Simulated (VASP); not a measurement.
ZnO:

```
CELL_PARAMETERS angstrom
1.45837 0.84199 5.30035
-1.45837 0.84199 5.30035
0.00000 -1.68398 5.30035
ATOMIC_POSITIONS crystal
Zn 0.18997 0.18997 0.18997
Zn 0.81003 0.81003 0.81003
O 0.50000 0.50000 0.50000
O 0.00000 0.00000 0.00000
```

* Program: VASP 6.6.1
* Task: relaxation of cell and atoms
* Functional: PBE
* Potentials or basis: VASP PAW PBE potentials, release 64 (Zn, O)
* Cutoff: 600 eV
* k mesh: 6 × 6 × 6
* Occupations: gaussian, width 0.1 eV
* Spin: collinear spin, ferromagnetic start
* Starting moments: [0.0, 0.0, 1.0, 1.0] μB

At the start: pressure 175.7 GPa; volume 9.76 Å³/atom.

Problem. How do energy, volume and symmetry change on relaxing?

Solution. Over 21 steps the energy falls by 4921.1 meV/atom and the volume is 10.21 Å³/atom (+4.5 %); space group R-3m (No. 166, to 0.1 Å) before, Fm-3m (No. 225, to 0.1 Å); moment 0.00 μB per cell.

Step by step:
```
step  energy change (eV)  largest force (eV/Å)  pressure (GPa)  volume (Å³)
   1              0.0000               19.8711          175.73        39.05
   2              0.8789                0.0020          -46.36       124.77
   3            -14.1350                1.7158          -24.15        69.46
   4            -14.5131                2.1920          -21.06        65.99
   5            -14.7229                3.5377          -11.74        59.39
   6            -14.7457                3.3062          -13.07        60.29
   7            -16.4679                3.7232          -13.34        52.61
   8            -18.0001                0.1441           48.44        33.25
   9            -18.3628                3.4814            1.69        41.36
  10            -18.6265                2.5931           13.51        38.06
  11            -18.6186                2.2494           18.73        37.10
  12            -18.8829                2.0878           11.07        38.44
  13            -19.0395                0.4992           12.17        37.93
  14            -19.3885                0.1938           -3.87        41.62
  15            -19.4053                0.0329          -10.49        43.86
  16            -19.6162                0.2249           -8.17        43.11
  17            -19.6273                0.2844           -7.39        42.92
  18            -19.6801                0.0488            1.99        40.30
  19            -19.6834                0.0967            0.06        40.77
  20            -19.6834                0.1017           -0.07        40.81
  21            -19.6845                0.0242           -0.16        40.82
```

Final structure:
```
Zn O
1.0
     1.53627    0.88697    4.99301
    -1.53627    0.88697    4.99301
     0.00000   -1.77394    4.99301
Zn O
2 2
Cartesian
  0.0000 0.0000 3.7435
  0.0000 0.0000 11.2355
  0.0000 0.0000 7.4895
  0.0000 0.0000 0.0000
```

Timing: the PBE cell relaxation behind this (4 atoms in its input) took 44 min of wall time on one MPI rank of Intel Xeon Platinum 8559C (Emerald Rapids). Launch command: `mpirun -np 1 vasp_std > vasp.out`. The host was shared, so the time is rough.
